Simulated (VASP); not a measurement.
Write the native input for VASP 6.6.1 that does the following.

```
Task                    : single point
Functional              : LDA
Potentials or basis     : VASP PAW LDA potentials, release 64 (Cr_pv, Bi_d)
Cutoff                  : 520 eV
k mesh                  : 7 × 7 × 5
Occupations             : methfessel-paxton, width 0.1482 eV
Spin                    : no spin polarisation
Dipole correction       : no
k mesh for the DOS      : 11 × 11 × 8
Occupations for the DOS : tetrahedron
Further INCAR settings  : ALGO = Normal; EDIFF = 1e-06
```

CrBi2:

```
Cr Bi
1.0
     0.00000    4.08860    0.00000
     6.47857   -2.04430    0.00000
     1.06308    0.00000   -5.47504
Cr Bi
2 4
Direct
  0.23124 0.46248 0.65170
  0.76876 0.53752 0.34830
  0.41717 0.83434 0.30190
  0.58283 0.16566 0.69810
  0.15928 0.31856 0.17996
  0.84072 0.68144 0.82004
```

The input as run:

POSCAR

```
CrBi2
1.0
    0.0000000000      4.0885979000      0.0000000000
    6.4785707200     -2.0442989500      0.0000000000
    1.0630756500      0.0000000000     -5.4750449800
Cr Bi
2 4
Direct
    0.2312400000      0.4624800000      0.6517000000
    0.7687600000      0.5375200000      0.3483000000
    0.4171700000      0.8343400000      0.3019000000
    0.5828300000      0.1656600000      0.6981000000
    0.1592800000      0.3185600000      0.1799600000
    0.8407200000      0.6814400000      0.8200400000
```

INCAR.step1

```
PREC = Accurate
ENCUT = 520
EDIFF = 1E-6
ISMEAR = 1
SIGMA = 0.1482
LREAL = F
LASPH = T
NELM = 100
ALGO = Normal
ISIF = 2
LWAVE = F
LCHARG = T
LMAXMIX = 4
NBANDS = 51
```

KPOINTS.step1

```
regular mesh
0
Gamma
  7 7 5
```

INCAR.step2

```
PREC = Accurate
ENCUT = 520
EDIFF = 1E-6
ISMEAR = -5
SIGMA = 0.1482
LREAL = F
LASPH = T
NELM = 100
ALGO = Normal
ISIF = 2
LWAVE = F
LCHARG = F
LMAXMIX = 4
LORBIT = 11
NEDOS = 1001
ICHARG = 11
```

KPOINTS.step2

```
regular mesh
0
Gamma
  11 11 8
```

Potentials or basis: VASP PAW LDA potentials, release 64 (Cr_pv, Bi_d).

Run with:

```sh
$ cat potpaw_LDA.64/Cr_pv/POTCAR potpaw_LDA.64/Bi_d/POTCAR > POTCAR
$ cp INCAR.step1 INCAR
$ cp KPOINTS.step1 KPOINTS
$ mpirun -np 1 vasp_std > vasp.out
$ cp INCAR.step2 INCAR
$ cp KPOINTS.step2 KPOINTS
$ mpirun -np 1 vasp_std > vasp.out
```

It gave:

```
Valence electrons inside the program's atomic spheres : Cr 10.81; Bi 12.87, 12.88 (each value once)
```

Caveat: the run has no spin polarisation.

It took 19 min on 1 thread of Intel(R) Xeon(R) 6975P-C (Granite Rapids), with other jobs on the host, peak memory 1.3 GiB.
